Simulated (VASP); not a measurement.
# GaC18 in VASP: single point with LDA

Aim: the single point of GaC18 with LDA.

All numbers are computed with VASP 6.6.1; they aren't measurements. Logs are shortened: lines on timing, memory, paths and dates and some standing lists are left out, and cuts for length are marked.

## (1) The cell of the first run

The cell holds a slab with vacuum, 19 atoms: a = 7.398 Å, b = 7.398 Å, c = 12.000 Å, α = 90.00°, β = 90.00°, γ = 120.00°.

## (2) Single point, LDA, collinear spin, zero start

Contents of INCAR:

```
SYSTEM = GaC18
PREC     = Accurate       ! precision mode
ENCUT    = 520            ! plane-wave cutoff, eV
EDIFF    = 1E-7           ! SCF threshold, eV
ISMEAR   = -1             ! smearing method
SIGMA    = 0.05           ! smearing width, eV
LREAL    = Auto         
LASPH    = .TRUE.         ! aspherical terms in the spheres
NELM     = 150            ! most SCF steps
ALGO     = Normal         ! electronic algorithm
ISIF     = 2              ! what is computed and relaxed
LWAVE    = .FALSE.        ! write WAVECAR
LCHARG   = .FALSE.        ! write CHGCAR
ISPIN    = 2              ! spin polarisation
MAGMOM   = 0 0 0 0 0 0 0 0 0 0 0 0 0 0 0 0 0 0 0 ! initial moments
LORBIT   = 11             ! projections on sites
GGA      = CA             ! functional
NBANDS   = 62             ! bands
```

Contents of KPOINTS:

```
Automatic mesh
0
G
  2 2 1
  0 0 0
```

Contents of POSCAR:

```
GaC18
1.0
    7.3980000000      0.0000000000      0.0000000000
   -3.6990000000      6.4068560000      0.0000000000
    0.0000000000      0.0000000000     12.0000000000
C Ga
18 1
Direct
    0.0042984077      0.0016881915      0.0825481667
    0.2263960433      0.1130429652      0.0822352500
    0.0046217184      0.3348130503      0.0786154167
    0.2277366685      0.4470589007      0.0816339167
    0.0047142503      0.6700762433      0.0816688333
    0.2268114200      0.7803122155      0.0824422500
    0.3373102518      0.0021263159      0.0827035833
    0.5591257488      0.1126270046      0.0824367500
    0.3377488387      0.3351408241      0.0825501667
    0.5593523683      0.4466320142      0.0825635833
    0.3379665973      0.6691689340      0.0824553333
    0.5597833621      0.7796532340      0.0827259167
    0.6702695463      0.0014712364      0.0824498333
    0.8923800169      0.1116989363      0.0816352500
    0.6693595151      0.3347247074      0.0816701667
    0.8924595825      0.4469753964      0.0787335000
    0.6707028213      0.6687362725      0.0822608333
    0.8928071247      0.7800846468      0.0825651667
    0.9494539236      0.3899143355      0.2611055000
```

Potentials or basis: VASP PAW LDA potentials, release 64 (C, Ga_d).

The run is started by

```bash
> cat potpaw_LDA.64/C/POTCAR potpaw_LDA.64/Ga_d/POTCAR > POTCAR
> mpirun -np 1 vasp_std > vasp.out
```

OUTCAR:

```text
SYSTEM = GaC18
   PREC = Accurate
   ENCUT = 520
   EDIFF = 1E-7
   ISMEAR = -1
   LREAL = Auto
   LASPH = .TRUE.
   NELM = 150
   ISIF = 2
   ISPIN = 2
   LORBIT = 11
   GGA = CA

 ion  position               nearest neighbor table
   1  0.004  0.002  0.083-  18 1.42  14 1.42   2 1.42
   2  0.226  0.113  0.082-   7 1.42   1 1.42   9 1.42
   3  0.005  0.335  0.079-  14 1.43   4 1.43  16 1.44  19 2.30
   4  0.228  0.447  0.082-   9 1.42  11 1.42   3 1.43
   5  0.005  0.670  0.082-  18 1.42   6 1.42  16 1.43
   6  0.227  0.780  0.082-   7 1.42   5 1.42  11 1.42
   7  0.337  0.002  0.083-   6 1.42   8 1.42   2 1.42
   8  0.559  0.113  0.082-   7 1.42  15 1.42  13 1.42
   9  0.338  0.335  0.083-  10 1.42   4 1.42   2 1.42
  10  0.559  0.447  0.083-   9 1.42  15 1.42  17 1.42
  11  0.338  0.669  0.082-  12 1.42   4 1.42   6 1.42
  12  0.560  0.780  0.083-  11 1.42  13 1.42  17 1.42
  13  0.670  0.001  0.082-  12 1.42  14 1.42   8 1.42
  14  0.892  0.112  0.082-   1 1.42  13 1.42   3 1.43
  15  0.669  0.335  0.082-  10 1.42   8 1.42  16 1.43
  16  0.892  0.447  0.079-  15 1.43   5 1.43   3 1.44  19 2.31
  17  0.671  0.669  0.082-  12 1.42  10 1.42  18 1.42
  18  0.893  0.780  0.083-   1 1.42   5 1.42  17 1.42
  19  0.949  0.390  0.261-   3 2.30  16 2.31

  LATTYP: Found a hexagonal cell.
 ALAT       =     7.3980000000
 C/A-ratio  =     1.6220600162

  Lattice vectors:

 A1 = (   7.3980000000,   0.0000000000,   0.0000000000)
 A2 = (  -3.6990000000,   6.4068560000,   0.0000000000)
 A3 = (   0.0000000000,   0.0000000000,  12.0000000000)

Analysis of symmetry for initial positions (statically):
=====================================================================
 Subroutine PRICEL returns:
 Original cell was already a primitive cell.

 Routine SETGRP: Setting up the symmetry group for a
 hexagonal supercell.

 Subroutine GETGRP returns: Found  1 space group operations
 (whereof  1 operations were pure point group operations)
 out of a pool of 24 trial point group operations.

The static configuration has the point symmetry C_1 .

Analysis of symmetry for dynamics (positions and initial velocities):
=====================================================================
 Subroutine PRICEL returns:
 Original cell was already a primitive cell.

 Routine SETGRP: Setting up the symmetry group for a
 hexagonal supercell.

 Subroutine GETGRP returns: Found  1 space group operations
 (whereof  1 operations were pure point group operations)
 out of a pool of 24 trial point group operations.

The dynamic configuration has the point symmetry C_1 .

Analysis of structural, dynamic, and magnetic symmetry:
[... 170 lines left out ...]
  free energy    TOTEN  =      -183.24273223 eV

  energy without entropy =     -183.24261775  energy(sigma->0) =     -183.24267499

 E-fermi :  -0.8938     XC(G=0):  -4.2278

 val. band max:       -1.3464292470   @ k =   0.0000   0.0000   0.0000
 cond. band min:      -0.4395130728   @ k =   0.5000   0.0000   0.0000
 fundamental gap:      0.9069161742
 Fermi energy:        -0.8938167670

 spin component 1

 k-point     1 :       0.0000    0.0000    0.0000
  band No.  band energies     occupation
      1     -20.6644      1.00000
      2     -18.4133      1.00000
      3     -18.1289      1.00000
      4     -18.0775      1.00000
      5     -17.9756      1.00000
      6     -17.9431      1.00000
[... 217 lines left out ...]
     53       3.8179      0.00000
     54       3.9172      0.00000
 Fermi energy:        -0.8938167670

 spin component 2

 k-point     1 :       0.0000    0.0000    0.0000
  band No.  band energies     occupation
      1     -20.6644      1.00000
      2     -18.4133      1.00000
      3     -18.1289      1.00000
      4     -18.0775      1.00000
      5     -17.9756      1.00000
      6     -17.9431      1.00000
[... 217 lines left out ...]
     53       3.8179      0.00000
     54       3.9172      0.00000
 [bands above 54 left out]

------------------------ aborting loop because EDIFF is reached ----------------------------------------

  FORCE on cell =-STRESS in cart. coord.  units (eV):
  Direction    XX          YY          ZZ          XY          YZ          ZX
  --------------------------------------------------------------------------------------
  -------------------------------------------------------------------------------------
  Total       -5.6018500     -5.5029639     -0.0694372      0.0841251      0.0022500     -0.0030505
  in kB      -15.7798009    -15.5012495     -0.1955969      0.2369711      0.0063379     -0.0085930
  external PRESSURE =     -10.4922158 kB  Pullay stress =       0.0000000 kB

 VOLUME and BASIS-vectors are now :
 -----------------------------------------------------------------------------
  energy-cutoff  :      520.00
  volume of cell :      568.78
      direct lattice vectors                 reciprocal lattice vectors
     7.398000000  0.000000000  0.000000000     0.135171668  0.078041398  0.000000000
    -3.699000000  6.406856000  0.000000000     0.000000000  0.156082796  0.000000000
     0.000000000  0.000000000 12.000000000     0.000000000  0.000000000  0.083333333

 POSITION                                       TOTAL-FORCE (eV/Angst)
 -----------------------------------------------------------------------------------
      0.02555      0.01082      0.99058        -0.005453     -0.005362     -0.003797
      1.25673      0.72425      0.98682         0.000235      0.000621      0.004486
     -1.20428      2.14510      0.94339         0.005183     -0.001896     -0.024561
      0.03112      2.86424      0.97961         0.005296     -0.000542      0.006151
     -2.44374      4.29308      0.98003        -0.006135     -0.003696      0.004362
     -1.20842      4.99935      0.98931         0.004909      0.005357     -0.001827
[... 11 lines left out ...]
      3.71945      4.99789      0.99078        -0.005104      0.005893     -0.003378
      5.58177      2.49812      3.13327        -0.001004      0.000234      0.035948
 -----------------------------------------------------------------------------------
    total drift:                                0.012140     -0.005282      0.035476

  FREE ENERGIE OF THE ION-ELECTRON SYSTEM (eV)
  ---------------------------------------------------
  free  energy   TOTEN  =      -183.2427322278 eV

  energy  without entropy=     -183.2426177484  energy(sigma->0) =     -183.24267499

 total charge

# of ion       s       p       d       tot
------------------------------------------
    1        0.851   1.802   0.000   2.653
    2        0.852   1.795   0.000   2.647
    3        0.851   1.797   0.000   2.648
    4        0.851   1.795   0.000   2.646
    5        0.851   1.795   0.000   2.646
    6        0.852   1.798   0.000   2.649
[... 11 lines left out ...]
   18        0.851   1.802   0.000   2.653
   19        1.222   0.271   9.953  11.446
--------------------------------------------------
tot         16.549  32.639   9.953  59.141

 magnetization (x)

# of ion       s       p       d       tot
------------------------------------------
    1        0.000   0.000   0.000   0.000
    2       -0.000  -0.000   0.000  -0.000
    3       -0.000  -0.000   0.000  -0.000
    4        0.000   0.000   0.000   0.000
    5        0.000   0.000   0.000   0.000
    6        0.000  -0.000   0.000  -0.000
[... 11 lines left out ...]
   18       -0.000  -0.000   0.000  -0.000
   19        0.000   0.000   0.000   0.000
--------------------------------------------------
tot          0.000   0.000   0.000   0.000
```

stdout:

```text
POSCAR found type information on POSCAR C Ga
 POSCAR found :  2 types and      19 ions
 scaLAPACK will be used
 LDA part: xc-table for (Slater(with rela. corr.)+CA(PZ))
 , standard interpolation
 POSCAR, INCAR and KPOINTS ok, starting setup
 FFT: planning ... GRIDC
 FFT: planning ... GRID_SOFT
 FFT: planning ... GRID
 WAVECAR not read
 entering main loop
```

Run time: 7.8 min. Hardware: 1 thread of Intel Xeon Platinum 8488C (Sapphire Rapids), shared host; peak memory 0.59 GiB.

Results:

| Item | Value |
| --- | --- |
| Free energy | -183.2427 eV |
| Largest force | 0.036 eV/Å |
| Net moment | 0.00 μB per cell |
| Valence electrons inside the program's atomic spheres | C 2.65; Ga 11.45 |

Forces on the atoms (eV/Å):
```
C   -0.005 -0.005 -0.004
C    0.000  0.001  0.004
C    0.005 -0.002 -0.025
C    0.005 -0.001  0.006
C   -0.006 -0.004  0.004
C    0.005  0.005 -0.002
C    0.004 -0.002  0.003
C   -0.001 -0.007  0.000
C    0.003  0.008 -0.004
C   -0.007  0.002 -0.003
C    0.008  0.003 -0.005
C    0.002  0.001  0.003
C   -0.001 -0.011 -0.005
C    0.003 -0.004  0.007
C    0.001  0.004  0.003
C    0.001 -0.001 -0.018
C   -0.011  0.007  0.002
C   -0.005  0.006 -0.003
Ga  -0.001  0.000  0.036
```

Caveat: the k points lie up to 0.49 Å⁻¹ apart; there is no dipole correction, which matters where the two faces differ; no moment was typed at the start, so none could form.
